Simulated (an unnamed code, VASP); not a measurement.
# Mo6CO: VASP beside the unnamed code

File INCAR:

```
  ALGO = Normal
  DIPOL = 0.5 0.5 0.342
  EDIFF = 1E-6
  ENCUT = 520
  GGA = PE
  IDIPOL = 3
  ISIF = 2
  ISMEAR = 0
  LASPH = True
  LCHARG = True
  LDIPOL = True
  LELF = True
  LREAL = False
  LVACPOTAV = True
  LVHAR = True
  LWAVE = False
  NBANDS = 57
  NELM = 60
  PREC = Accurate
  SIGMA = 0.1
```

File KPOINTS:

```
k-points
0
Gamma
  6 6 1
```

File POSCAR:

```
Mo6CO
1.0
    4.4695355114      0.0000000000      0.0000000000
   -2.2347677557      3.8707312960      0.0000000000
    0.0000000000      0.0000000000     22.2594351375
Mo C O
6 1 1
Direct
    0.6666666667      0.3333333333      0.1796990793
    0.3333333333      0.6666666667      0.2206857490
    0.0000000000      0.0000000000      0.2616724188
    0.6666666667      0.3333333333      0.2990140341
    0.3333333333      0.6666666667      0.3355214634
    0.0000000000      0.0000000000      0.3710532224
    0.1666666667      0.3333333333      0.5134647428
    0.2415879097      0.4831758193      0.5585956934
```

Input for the unnamed code:

```yaml
crystal:
  lattice:
    - [4.4695355114, 0.0, 0.0]
    - [-2.2347677557, 3.870731296, 0.0]
    - [0.0, 0.0, 22.2594351375]
  atoms:
    - { symbol: Mo, position: [0.6666666667, 0.3333333333, 0.1796990793] }
    - { symbol: Mo, position: [0.3333333333, 0.6666666667, 0.220685749] }
    - { symbol: Mo, position: [0.0, 0.0, 0.2616724188] }
    - { symbol: Mo, position: [0.6666666667, 0.3333333333, 0.2990140341] }
    - { symbol: Mo, position: [0.3333333333, 0.6666666667, 0.3355214634] }
    - { symbol: Mo, position: [0.0, 0.0, 0.3710532224] }
    - { symbol: C, position: [0.1666666667, 0.3333333333, 0.5134647428] }
    - { symbol: O, position: [0.2415879097, 0.4831758193, 0.5585956934] }
basis:
  ecutwfc: 420
kpoints:
  mp_grid: { grid: [6, 6, 1] }
hamiltonian:
  xc: pbe
scf:
  occupations: { method: gaussian, width: 0.1 }
output:
  forces: true
  eigenvalues: true
efield:
  axis: 3
  dipole_correction: true
  ramp_width: 0.04
```

Alike in both runs: task single point; functional PBE; k mesh 6 × 6 × 1; occupations gaussian, width 0.1 eV; no spin polarisation.

|  | VASP | unnamed code |
| --- | --- | --- |
| version | VASP 6.6.1 | unnamed code |
| potentials or method | VASP PAW PBE potentials, release 64 (Mo_sv, C, O) | scalar-relativistic, plane waves, PAW |
| plane-wave cutoff (eV) | 520 | 420 |
| valence electrons in the cell | 94 | 94 |

The unnamed code gave:

- gap on the k mesh at the Fermi level (eV): none
- rms of the force components (eV/Å): 0.760
- work function, face that differs most (eV): 4.03

Task: Which values does VASP return?

Result: gap on the k mesh at the Fermi level (eV): none; rms of the force components (eV/Å): 0.592; work function, face that differs most (eV): 4.06.

Atom by atom the forces differ by 0.228 eV/Å (rms over components). A gap of «none» marks a metal or a gap that the smearing closes.

Noted on VASP's run: the standard files for N, O and F lose accuracy on very short bonds.

Run times:

|  | VASP | unnamed code |
| --- | --- | --- |
| wall time | not given | 4.1 s |
| run on | 1 core | 2 threads |
| processor | AMD EPYC 9R45 (Zen 5) | AMD EPYC 9R45 (Zen 5) |
| launch command | `mpirun -np 1 vasp_std > vasp.out` | `dft run input.yaml --threads 2 --pin off --max-ram 6144MiB --backend cpu --events-out ev --progress --plain --runs-dir out` |

Each time is that of a single run on a host shared with other jobs, which can slow it. A run may also have computed things that aren't shown. The unnamed code was a development build.
